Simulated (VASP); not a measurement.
# Nb3GaSe2 (P4/mmm) in VASP: a series of runs, part 2 of 2

VASP 6.6.1. Earlier steps stand in the parts before.

### 4 Relaxation of cell and atoms, PBE

The input, INCAR:

```
SYSTEM = Nb3GaSe2
ALGO = Normal ; EDIFF = 1E-7
EDIFFG = -0.04 ; ENCUT = 600
GGA = PE ; IBRION = 2
ISIF = 3 ; ISMEAR = 0
LASPH = .True. ; LCHARG = .False.
LREAL = .False. ; LWAVE = .False.
NELM = 60 ; NSW = 90
PREC = Accurate ; SIGMA = 0.1
```

The input, KPOINTS:

```
k-points
0
Gamma
  6 6 2
  0 0 0
```

The input, POSCAR:

```
Nb3GaSe2
1.0
    3.4564512000      0.0000000000      0.0000000000
    0.0000000000      3.4564512000      0.0000000000
    0.0000000000      0.0000000000     12.8621447500
Nb Ga Se
3 1 2
Direct
    0.0000000000      0.0000000000      0.6647679800
    0.0000000000      0.0000000000      0.3352320200
    0.5000000000      0.5000000000      0.5000000000
    0.0000000000      0.0000000000      0.0000000000
    0.5000000000      0.5000000000      0.8681410000
    0.5000000000      0.5000000000      0.1318590000
```

Started as:

```bash
cat potpaw_PBE.64/Nb_sv/POTCAR potpaw_PBE.64/Ga_d/POTCAR potpaw_PBE.64/Se/POTCAR > POTCAR
mpirun -np 1 vasp_std > vasp.out
```

Wall time 29 min (1 thread of Intel Xeon 6975P-C (Granite Rapids), shared host); peak memory 0.39 GiB.

It converged, with:

* Free energy: -42.9948 eV
* Relaxed volume: 19.46 Å³/atom
* Relaxed cell: a = 3.398 Å, b = 3.398 Å, c = 10.112 Å, α = 90.00°, β = 90.00°, γ = 90.00°
* Space group after relaxing (to 0.1 Å): P4/mmm (No. 123)
* Energy gained by relaxing: 1177.4 meV/atom
* Ionic steps: 23
* Pressure after relaxing: 0.2 GPa
* Largest force after relaxing: 0.030 eV/Å
* Band gap on the k mesh: zero (bands 32 and 33 overlap by 0.73 eV)

Forces on the atoms (eV/Å):
```
Nb   0.000  0.000  0.030
Nb   0.000  0.000 -0.030
Nb   0.000  0.000  0.000
Ga   0.000  0.000  0.000
Se   0.000  0.000 -0.011
Se   0.000  0.000  0.011
```

Stress tensor (GPa, compression positive):
```
 0.26  0.00  0.00
 0.00  0.26  0.00
 0.00  0.00 -0.03
```

The path:
```
step  energy change (eV)  largest force (eV/Å)  pressure (GPa)  volume (Å³)
   1              0.0000                1.4832          -17.15       153.66
   2             -2.3774                3.3152           19.49       100.32
   3             -2.9849                2.7126            2.00       113.41
   4             -4.0502                2.6481            3.03       110.15
   5             -5.9286                1.4318           19.46        98.32
   6             -6.3103                1.1955           14.22       101.70
   7             -6.2701                1.7770            8.16       108.38
   8             -6.4297                0.9856           10.65       104.86
   9             -6.6726                0.7118            5.55       107.70
  10             -6.7985                0.5070            0.39       111.25
  11             -6.8043                0.6424           -0.85       112.21
  12             -6.8306                0.6188           -0.63       112.03
  13             -6.8850                0.5352            0.19       111.45
  14             -6.9227                0.3367            2.30       110.18
  15             -6.9537                0.4319            0.38       112.14
  16             -6.9588                0.5026           -0.64       113.28
  17             -6.9849                0.4465           -0.51       113.62
  18             -7.0387                0.2764            0.10       114.62
  19             -7.0270                0.4940            2.03       116.61
  20             -7.0550                0.1658            0.85       115.46
  21             -7.0601                0.0536           -1.11       118.07
  22             -7.0625                0.0267           -0.43       117.12
  23             -7.0641                0.0304            0.17       116.76
```

Final structure:
```
Nb Ga Se
1.0
     3.39803    0.00000    0.00000
     0.00000    3.39803    0.00000
     0.00000    0.00000   10.11240
Nb Ga Se
3 1 2
Direct
  0.00000 0.00000 0.66003
  0.00000 0.00000 0.33997
  0.50000 0.50000 0.50000
  0.00000 0.00000 0.00000
  0.50000 0.50000 0.77939
  0.50000 0.50000 0.22061
```

Levels at points of the mesh, in eV from the Fermi level:
| k point | band 30 | band 31 | band 32 | band 33 | band 34 | band 35 |
| --- | --- | --- | --- | --- | --- | --- |
| (0.00, 0.00, 0.00) | -0.30 | -0.18 | -0.18 | 0.71 | 0.86 | 1.30 |
| (0.50, 0.00, 0.00) | -1.08 | -0.26 | -0.16 | 0.16 | 0.83 | 0.91 |
| (0.50, 0.50, 0.00) | -0.75 | -0.75 | -0.20 | 0.31 | 0.31 | 1.81 |
| (0.00, 0.00, 0.50) | -0.30 | -0.18 | -0.18 | 0.72 | 0.86 | 0.95 |
| (0.50, 0.00, 0.50) | -1.25 | -0.84 | -0.06 | 0.80 | 0.89 | 1.09 |
| (0.50, 0.50, 0.50) | -0.67 | -0.67 | 0.18 | 0.18 | 0.33 | 1.93 |

Caveat: the volume moved by over 15 % at a fixed basis, so the end points are rough.

### 5 Single point, PBE

This run uses another cell than the first one, of 19.47 Å³/atom.

The input, INCAR:

```
SYSTEM = Nb3GaSe2
PREC = Accurate
ENCUT = 520
EDIFF = 1E-7
ISMEAR = 0
SIGMA = 0.1
LREAL = .FALSE.
LASPH = .TRUE.
NELM = 100
ALGO = Normal
ISIF = 2
LWAVE = .FALSE.
LCHARG = .FALSE.
GGA = PE
NBANDS = 41
```

The input, KPOINTS:

```
regular mesh
0
G
  12 12 4
  0 0 0
```

The input, POSCAR:

```
Nb3GaSe2
1.0
    3.4159081819      0.0000000000      0.0000000000
    0.0000000000      3.4159081819      0.0000000000
    0.0000000000      0.0000000000     10.0129838705
Nb Ga Se
3 1 2
Direct
    0.0000000000      0.0000000000      0.6596510952
    0.0000000000      0.0000000000      0.3403489048
    0.5000000000      0.5000000000      0.5000000000
    0.0000000000      0.0000000000      0.0000000000
    0.5000000000      0.5000000000      0.7805474794
    0.5000000000      0.5000000000      0.2194525206
```

Started as:

```bash
cat potpaw_PBE.64/Nb_sv/POTCAR potpaw_PBE.64/Ga_d/POTCAR potpaw_PBE.64/Se/POTCAR > POTCAR
mpirun -np 1 vasp_std > vasp.out
```

Run time: 4.1 min. Hardware: 1 thread of Intel Xeon 6975P-C (Granite Rapids), shared host; peak memory 0.49 GiB.

Results (log left out):

- Free energy: -42.9848 eV
- Pressure: -0.1 GPa
- Largest force: 0.007 eV/Å
- Band gap on the k mesh: zero (bands 32 and 33 overlap by 0.71 eV)

Forces in eV/Å, atoms in the order of the input:
```
Nb   0.000  0.000 -0.004
Nb   0.000  0.000  0.004
Nb   0.000  0.000  0.000
Ga   0.000  0.000  0.000
Se   0.000  0.000 -0.007
Se   0.000  0.000  0.007
```

Levels at points of the mesh, in eV from the Fermi level:
```tsv
k point	band 29	band 30	band 31	band 32	band 33	band 34	band 35	band 36
(0.00, 0.00, 0.00)	-2.34	-0.38	-0.19	-0.19	0.81	0.83	1.17	1.27
(0.50, 0.00, 0.00)	-1.61	-1.07	-0.22	-0.12	0.23	0.79	0.93	1.41
(0.50, 0.50, 0.00)	-1.95	-0.80	-0.80	-0.26	0.26	0.26	1.73	1.99
(0.00, 0.00, 0.50)	-2.34	-0.38	-0.19	-0.19	0.82	0.83	1.02	1.44
(0.50, 0.00, 0.50)	-1.60	-1.18	-0.84	0.03	0.75	0.90	1.12	1.19
(0.50, 0.50, 0.50)	-1.95	-0.71	-0.71	0.13	0.13	0.26	1.99	2.20
```

### 6 Overview

| task | cell | k mesh | cutoff (eV) | gap on the mesh (eV) | pressure (GPa) | largest force (eV/Å) |
| --- | --- | --- | --- | --- | --- | --- |
| single point | a = 3.456, b = 3.456, c = 12.862 Å, 6 atoms, atomic positions A | 6 × 6 × 2 | 520 | none | -17.2 | 1.48 |
| single point | a = 3.404, b = 3.404, c = 10.094 Å, 6 atoms, atomic positions B | 6 × 6 × 2 | 520 | none | -0.2 | 0.02 |
| relaxation of cell and atoms | relaxed from a = 3.456, b = 3.456, c = 12.862 Å, 6 atoms, atomic positions A | 6 × 6 × 2 | 600 | none | 0.2 | 0.03 |
| single point | a = 3.416, b = 3.416, c = 10.013 Å, 6 atoms, atomic positions C | 12 × 12 × 4 | 520 | none | -0.1 | 0.01 |

Alike in all rows: level PBE; potentials or basis VASP PAW PBE potentials, release 64 (Nb_sv, Ga_d, Se); no spin polarisation; smearing gaussian 0.1 eV.

Caveats: the stress differs along the axes, from -21 to -15 GPa (at least some runs); forces of over 1 eV/Å act on the atoms, so gaps and moduli don't describe the material at rest (at least some runs); the volume moved by over 15 % at a fixed basis, so the end points are rough (at least some runs).

Absolute energies hang on the potentials; compare differences alone.
